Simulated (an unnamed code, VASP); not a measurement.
# One calculation of Na4H, two programs

```
CELL_PARAMETERS angstrom
7.26651 0.00000 0.00000
-2.42217 6.85093 0.00000
0.00000 0.00000 20.96654
ATOMIC_POSITIONS crystal
Na 0.25000 0.25000 0.19078
Na 0.25000 0.75000 0.19078
Na 0.75000 0.25000 0.19078
Na 0.75000 0.75000 0.19078
Na 0.00000 0.00000 0.33227
Na 0.00000 0.50000 0.33227
Na 0.50000 0.00000 0.33227
Na 0.50000 0.50000 0.33227
H 0.01288 0.33333 0.38426
H 0.32045 0.33333 0.38426
```

Alike in both runs: task single point; functional PBE; k mesh 4 × 4 × 1; occupations gaussian, width 0.1 eV; no spin polarisation.

```csv
,VASP,unnamed code
version,VASP 6.6.1,unnamed code
potentials or method,"VASP PAW PBE potentials, release 64 (Na_pv, H)","scalar-relativistic, plane waves, PAW"
plane-wave cutoff (eV),400,420
valence electrons in the cell,58,74
```

The unnamed code gave:

```
gap on the k mesh at the Fermi level (eV) : none
rms of the force components (eV/Å)        : 0.609
```

Task: Which values does VASP return?

Result: gap on the k mesh at the Fermi level (eV): none; rms of the force components (eV/Å): 0.620.

Atom by atom the forces differ by 0.011 eV/Å (rms over components). A gap of «none» marks a metal or a gap that the smearing closes. VASP's potentials hold 58 valence electrons a cell and the unnamed code's 74, so a difference there can come from the potentials and not from the codes.

How long it took:

- unnamed code: 27 s of wall time on 1 thread of an AMD EPYC 7R43 (Zen 3), started by `dft run input.yaml --threads 1 --pin off --max-ram 3072MiB --backend cpu --events-out ev --progress --plain --runs-dir out`.

Each time is that of a single run on a shared host, so it is rough. A run may also have computed things that aren't shown. The unnamed code was a development build.
